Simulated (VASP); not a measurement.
# Au (Im-3m) in VASP: a series of runs

Au is run at these levels: PBE; tasks: relaxation of cell and atoms.

All numbers are computed with VASP 6.6.1; they aren't measurements. Logs are shortened: lines on timing, memory, paths and dates and some standing lists are left out, and cuts for length are marked.

**1. The cell of the first run**

It takes space group Im-3m (No. 229, cubic). The conventional cell has a = 3.301 Å, b = 3.301 Å, c = 3.301 Å, α = 90.00°, β = 90.00°, γ = 90.00°. Within 3.8 Å of Au (site symmetry m-3m) lie 14 Au at 2.86 to 3.30 Å.

This isn't the form of Au at room conditions, which is fcc.

**2. Relaxation of cell and atoms, PBE**

Contents of INCAR:

```
SYSTEM = Au
PREC     = Accurate       ! precision mode
ENCUT    = 600            ! plane-wave cutoff, eV
EDIFF    = 1E-7           ! SCF threshold, eV
ISMEAR   = 0              ! smearing method
SIGMA    = 0.1            ! smearing width, eV
LREAL    = .FALSE.        ! projectors in reciprocal space
LASPH    = .TRUE.         ! aspherical terms in the spheres
NELM     = 100            ! most SCF steps
ALGO     = Fast           ! electronic algorithm
ISIF     = 3              ! what is computed and relaxed
LWAVE    = .FALSE.        ! write WAVECAR
LCHARG   = .FALSE.        ! write CHGCAR
GGA      = PE             ! functional
IBRION   = 2              ! ionic algorithm
NSW      = 80             ! ionic steps
EDIFFG   = -0.015         ! ionic threshold
```

Contents of KPOINTS:

```
regular mesh
0
G
  14 14 14
  0 0 0
```

Contents of POSCAR:

```
Au
1.0
    0.0000000000      0.0000000000      3.3013090383
    0.0000000000      3.3013090383      0.0000000000
   -4.9519635574     -1.6506545191     -1.6506545191
Au
3
Direct
    0.3333333333      0.3333333333      0.6666666667
    0.0000000000      0.0000000000      0.0000000000
    0.6666666667      0.6666666667      0.3333333333
```

Potentials or basis: VASP PAW PBE potentials, release 64 (Au).

On the command line:

```sh
> cat potpaw_PBE.64/Au/POTCAR > POTCAR
> mpirun -np 1 vasp_std > vasp.out
```

OUTCAR:

```text
SYSTEM = Au
   PREC = Accurate
   ENCUT = 600
   EDIFF = 1E-7
   ISMEAR = 0
   LREAL = .FALSE.
   LASPH = .TRUE.
   NELM = 100
   ISIF = 3
   GGA = PE
   IBRION = 2
   NSW = 80
   EDIFFG = -0.015

 ion  position               nearest neighbor table
   1  0.333  0.333  0.667-   2 2.86   3 2.86   2 2.86   2 2.86   2 2.86   3 2.86   3 2.86   3 2.86
                             3 3.30   2 3.30
   2  0.000  0.000  0.000-   1 2.86   3 2.86   3 2.86   3 2.86   1 2.86   1 2.86   3 2.86   1 2.86
                             3 3.30   1 3.30
   3  0.667  0.667  0.333-   2 2.86   1 2.86   2 2.86   2 2.86   2 2.86   1 2.86   1 2.86   1 2.86
                             1 3.30   2 3.30

  LATTYP: Found a body centered tetragonal cell.
 ALAT       =     3.3013090383
 C/A-ratio  =     3.0000000000

  Lattice vectors:

 A1 = (   4.9519635574,  -1.6506545192,   1.6506545191)
 A2 = (   4.9519635574,   1.6506545191,  -1.6506545192)
 A3 = (  -4.9519635574,   1.6506545192,   1.6506545192)

Analysis of symmetry for initial positions (statically):
=====================================================================
 Subroutine PRICEL returns following result:

  LATTYP: Found a body centered cubic cell.
 ALAT       =     3.3013090385

  Lattice vectors:

 A1 = (   1.6506545195,   1.6506545195,  -1.6506545188)
 A2 = (  -1.6506545190,  -1.6506545190,  -1.6506545190)
 A3 = (  -1.6506545195,   1.6506545188,   1.6506545188)

   3 primitive cells build up your supercell.

 Routine SETGRP: Setting up the symmetry group for a
 body centered tetragonal supercell.

 Subroutine GETGRP returns: Found 16 space group operations
 (whereof 16 operations were pure point group operations)
 out of a pool of 16 trial point group operations.

The static configuration has the point symmetry D_4h.

Analysis of symmetry for dynamics (positions and initial velocities):
=====================================================================
 Subroutine PRICEL returns following result:

  LATTYP: Found a body centered cubic cell.
 ALAT       =     3.3013090385

  Lattice vectors:

 A1 = (   1.6506545195,   1.6506545195,  -1.6506545188)
 A2 = (  -1.6506545190,  -1.6506545190,  -1.6506545190)
 A3 = (  -1.6506545195,   1.6506545188,   1.6506545188)

[... 125 lines left out ...]
   IMIX   =      4    mixing-type and parameters
     AMIX     =   0.40;   BMIX     =  1.00
     AMIX_MAG =   1.60;   BMIX_MAG =  1.00
  volume/ion in A,a.u.               =      17.99       121.40
  Fermi-wavevector in a.u.,A,eV,Ry     =   1.389514  2.625800 26.269431  1.930749
  Thomas-Fermi vector in A             =   2.513537
   LORBIT       =      0    0 simple, 1 ext, 2 COOP (PROOUT), +10 PAW based schemes
   GGA     = PE    functional components
   LHFCALC =     F    Hartree Fock is set to
   AEXX    =    0.0000 exact exchange contribution
   IVDW    =     0    specifies the selected vdW correction
   LEPSILON=     F    determine dielectric tensor
   LRPA    =     F    only Hartree local field effects (RPA)
 conjugate gradient relaxation of ions
 non-spin polarized calculation
 RMM-DIIS sequential band-by-band and
 Gauss-broadening in eV      SIGMA  =   0.10
  energy-cutoff  :      600.00
  volume of cell :       53.97
 maximum number of plane-waves:      1828
   NGX = 13   NGY = 13   NGZ = 21

--------------------------------------- Ionic step        1  -------------------------------------------

 number of electron      33.0000001 magnetization

 Free energy of the ion-electron system (eV)
  ---------------------------------------------------
  ext. energy  EPLUGINS =         0.00000000
  ---------------------------------------------------
  free energy    TOTEN  =        -9.60179032 eV

  energy without entropy =       -9.59716486  energy(sigma->0) =       -9.59947759

------------------------ aborting loop because EDIFF is reached ----------------------------------------

  FORCE on cell =-STRESS in cart. coord.  units (eV):
  Direction    XX          YY          ZZ          XY          YZ          ZX
  --------------------------------------------------------------------------------------
  -------------------------------------------------------------------------------------
  Total        0.1767485      0.0089216      0.0089216     -0.0000000      0.0000000     -0.0000000
  in kB        5.2470658      0.2648524      0.2648524     -0.0000000      0.0000000     -0.0000000
  external PRESSURE =       1.9255902 kB  Pullay stress =       0.0000000 kB
[... 92 lines left out ...]
  FREE ENERGIE OF THE ION-ELECTRON SYSTEM (eV)
  ---------------------------------------------------
  free  energy   TOTEN  =        -9.6020740075 eV

  energy  without entropy=       -9.5975944454  energy(sigma->0) =       -9.59983423

[... ionic steps 4 to 17 ...]

--------------------------------------- Ionic step       18  -------------------------------------------

 number of electron      32.9999999 magnetization

------------------------ aborting loop because EDIFF is reached ----------------------------------------
[... 69 lines left out ...]
--------------------------------------- Ionic step       20  -------------------------------------------

 number of electron      33.0000001 magnetization

 Free energy of the ion-electron system (eV)
  ---------------------------------------------------
  ext. energy  EPLUGINS =         0.00000000
  ---------------------------------------------------
  free energy    TOTEN  =        -9.65989840 eV

  energy without entropy =       -9.65649620  energy(sigma->0) =       -9.65819730

 E-fermi :   8.6079     XC(G=0): -12.4088

 val. band max:        8.5807713490   @ k =   0.5000   0.2143  -0.0000
 cond. band min:       8.6138564670   @ k =   0.1429   0.0000   0.0714
 fundamental gap:      0.0330851180
 Fermi energy:         8.6078853940

 k-point     1 :       0.0000    0.0000    0.0000
  band No.  band energies     occupation
      1      -0.6858      2.00000
      2       2.2986      2.00000
      3       2.2986      2.00000
      4       2.7772      2.00000
      5       2.7772      2.00000
      6       4.1320      2.00000
[... 541 lines left out ...]
     19      13.1458      0.00000
     20      15.4201      0.00000

 [... further k-points ...]

------------------------ aborting loop because EDIFF is reached ----------------------------------------

  FORCE on cell =-STRESS in cart. coord.  units (eV):
  Direction    XX          YY          ZZ          XY          YZ          ZX
  --------------------------------------------------------------------------------------
  -------------------------------------------------------------------------------------
  Total       -0.0150721     -0.0068216     -0.0068216      0.0000000      0.0000000      0.0000000
  in kB       -0.4485005     -0.2029913     -0.2029913      0.0000000      0.0000000      0.0000000
  external PRESSURE =      -0.2848277 kB  Pullay stress =       0.0000000 kB
[... 18 lines left out ...]
  FREE ENERGIE OF THE ION-ELECTRON SYSTEM (eV)
  ---------------------------------------------------
  free  energy   TOTEN  =        -9.6598984041 eV

  energy  without entropy=       -9.6564961983  energy(sigma->0) =       -9.65819730

 reached required accuracy - stopping structural energy minimisation
```

Run time: 36 min. Hardware: 1 thread of Intel Xeon 6975P-C (Granite Rapids), shared host; peak memory 0.41 GiB.

Results:

| Quantity | Value |
| --- | --- |
| Free energy | -9.6599 eV |
| Relaxed volume | 17.95 Å³/atom |
| Relaxed cell | a = 2.968 Å, b = 2.968 Å, c = 6.462 Å, α = 103.28°, β = 103.28°, γ = 90.00° |
| Space group after relaxing (to 0.1 Å) | I4/mmm (No. 139) |
| Energy gained by relaxing | 19.4 meV/atom |
| Ionic steps | 20 |
| Pressure after relaxing | 0.0 GPa |
| Band gap on the k mesh | zero (an odd number of electrons rules out a gap without spin polarisation) |

Step by step:
| step | energy change (eV) | largest force (eV/Å) | pressure (GPa) | volume (Å³) |
| --- | --- | --- | --- | --- |
| 1 | 0.0000 | 0.0000 | 0.19 | 53.97 |
| 2 | -0.0003 | 0.0000 | -0.25 | 54.14 |
| 3 | -0.0003 | 0.0000 | -0.31 | 54.16 |
| 4 | -0.0005 | 0.0000 | -0.32 | 54.17 |
| 5 | -0.0011 | 0.0000 | -0.37 | 54.18 |
| 6 | -0.0022 | 0.0000 | -0.43 | 54.21 |
| 7 | -0.0041 | 0.0000 | -0.54 | 54.25 |
| 8 | -0.0081 | 0.0000 | -0.68 | 54.30 |
| 9 | -0.0195 | 0.0000 | -0.57 | 54.24 |
| 10 | -0.0563 | 0.0000 | 0.86 | 53.53 |
| 11 | 0.4736 | 0.0000 | 17.80 | 50.06 |
| 12 | -0.0567 | 0.0000 | 0.99 | 53.47 |
| 13 | -0.0557 | 0.0000 | 1.39 | 53.30 |
| 14 | -0.0559 | 0.0000 | 1.20 | 53.37 |
| 15 | -0.0561 | 0.0000 | 0.96 | 53.45 |
| 16 | -0.0563 | 0.0000 | 0.89 | 53.48 |
| 17 | -0.0570 | 0.0000 | 0.68 | 53.56 |
| 18 | -0.0579 | 0.0000 | 0.27 | 53.72 |
| 19 | -0.0575 | 0.0000 | -0.52 | 54.04 |
| 20 | -0.0581 | 0.0000 | -0.03 | 53.84 |

Final structure:
```
Au
1.0
     0.00000    0.00000    2.96815
     0.00000    2.96815    0.00000
    -6.11150   -1.48408   -1.48408
Au
3
Direct
  0.33333 0.33333 0.66667
  0.00000 0.00000 0.00000
  0.66667 0.66667 0.33333
```

Levels at points of the mesh, in eV from the Fermi level:
| k point | band 13 | band 14 | band 15 | band 16 | band 17 | band 18 | band 19 | band 20 |
| --- | --- | --- | --- | --- | --- | --- | --- | --- |
| (0.00, 0.00, 0.00) | -2.58 | -2.58 | -2.58 | -2.58 | -2.28 | -2.28 | 11.93 | 11.93 |
| (0.50, 0.00, 0.00) | -2.60 | -1.98 | -1.86 | -0.69 | -0.46 | -0.46 | 2.83 | 6.27 |
| (0.50, 0.50, 0.00) | -1.73 | -1.73 | -1.55 | 1.03 | 4.12 | 4.12 | 4.44 | 4.44 |
| (0.00, 0.00, 0.50) | -2.87 | -2.87 | -1.97 | -1.62 | -1.62 | 1.53 | 5.83 | 9.55 |

Caveat: a cell axis changed by over 15 % at a fixed basis, so the end point is rough; spin-orbit coupling is left out, which moves the levels of the heavy elements.

**3. Relaxation of cell and atoms, PBE**

Contents of INCAR:

```
SYSTEM = Au
PREC = Accurate ; ENCUT = 600
EDIFF = 1E-6 ; ISMEAR = 0
SIGMA = 0.1 ; LREAL = .False.
LASPH = .True. ; NELM = 100
ALGO = Normal ; ISIF = 3
LWAVE = .False. ; LCHARG = .False.
GGA = PE ; IBRION = 2
NSW = 80 ; EDIFFG = -0.015
```

Contents of KPOINTS:

```
Automatic mesh
0
Gamma
  14 14 14
  0 0 0
```

Contents of POSCAR:

```
Au
1.0
    3.3013090384      0.0000000000      0.0000000000
    0.0000000000      3.3013090384      0.0000000000
   -1.6506545192     -1.6506545192      4.9519635576
Au
3
Direct
    0.0000000000      0.0000000000      0.0000000000
    0.3333333333      0.3333333333      0.6666666667
    0.6666666667      0.6666666667      0.3333333333
```

Potentials or basis: VASP PAW PBE potentials, release 64 (Au).

On the command line:

```sh
> cat potpaw_PBE.64/Au/POTCAR > POTCAR
> mpirun -np 1 vasp_std > vasp.out
```

Run time: 19 min. Hardware: 1 thread of Intel Xeon 6975P-C (Granite Rapids), shared host; peak memory 0.4 GiB.

It converged, with:

```yaml
Free_energy: -9.6599 eV
Relaxed_volume: 17.94 Å³/atom
Relaxed_cell: a = 2.969 Å, b = 2.969 Å, c = 6.455 Å, α = 103.30°, β = 103.30°, γ = 90.00°
Space_group_after_relaxing_to_0.1_Å: I4/mmm (No. 139)
Energy_gained_by_relaxing: 19.4 meV/atom
Ionic_steps: 25
Pressure_after_relaxing: 0.1 GPa
Band_gap_on_the_k_mesh: zero (an odd number of electrons rules out a gap without spin polarisation)
```

The path:
| step | energy change (eV) | largest force (eV/Å) | pressure (GPa) | volume (Å³) |
| --- | --- | --- | --- | --- |
| 1 | 0.0000 | 0.0000 | 0.19 | 53.97 |
| 2 | -0.0003 | 0.0000 | -0.26 | 54.13 |
| 3 | -0.0003 | 0.0000 | -0.28 | 54.15 |
| 4 | -0.0005 | 0.0000 | -0.28 | 54.15 |
| 5 | -0.0012 | 0.0000 | -0.29 | 54.15 |
| 6 | -0.0025 | 0.0000 | -0.30 | 54.16 |
| 7 | -0.0046 | 0.0000 | -0.28 | 54.15 |
| 8 | -0.0093 | 0.0000 | -0.15 | 54.09 |
| 9 | -0.0212 | 0.0000 | 0.52 | 53.80 |
| 10 | -0.0443 | 0.0000 | 3.61 | 52.56 |
| 11 | -0.0337 | 0.0000 | 4.62 | 52.21 |
| 12 | -0.0425 | 0.0000 | 3.82 | 52.48 |
| 13 | -0.0426 | 0.0000 | 3.81 | 52.49 |
| 14 | -0.0427 | 0.0000 | 3.77 | 52.50 |
| 15 | -0.0430 | 0.0000 | 3.67 | 52.52 |
| 16 | -0.0434 | 0.0000 | 3.55 | 52.55 |
| 17 | -0.0429 | 0.0000 | 3.33 | 52.62 |
| 18 | -0.0434 | 0.0000 | 3.48 | 52.58 |
| 19 | -0.0438 | 0.0000 | 3.42 | 52.59 |
| 20 | -0.0449 | 0.0000 | 3.25 | 52.64 |
| 21 | -0.0470 | 0.0000 | 2.94 | 52.74 |
| 22 | -0.0507 | 0.0000 | 2.39 | 52.93 |
| 23 | -0.0557 | 0.0000 | 1.33 | 53.32 |
| 24 | -0.0574 | 0.0000 | -0.68 | 54.10 |
| 25 | -0.0581 | 0.0000 | 0.07 | 53.82 |

Final structure:
```
Au
1.0
     2.96934    0.00000    0.00000
     0.00000    2.96934    0.00000
    -1.48467   -1.48467    6.10446
Au
3
Direct
  0.00000 0.00000 0.00000
  0.33333 0.33333 0.66667
  0.66667 0.66667 0.33333
```

Levels at points of the mesh, in eV from the Fermi level:
```tsv
k point	band 15	band 16	band 17	band 18	band 19	band 20
(0.00, 0.00, 0.00)	-2.59	-2.59	-2.29	-2.29	11.92	11.92
(0.50, 0.00, 0.00)	-1.86	-0.69	-0.47	-0.47	2.83	6.28
(0.50, 0.50, 0.00)	-1.54	1.02	4.12	4.12	4.43	4.43
(0.00, 0.00, 0.50)	-1.97	-1.62	-1.62	1.54	5.86	9.53
```

Caveat: a cell axis changed by over 15 % at a fixed basis, so the end point is rough; spin-orbit coupling is left out, which moves the levels of the heavy elements.

The gap in the log of VASP goes by the Fermi energy; the results here count the filled bands.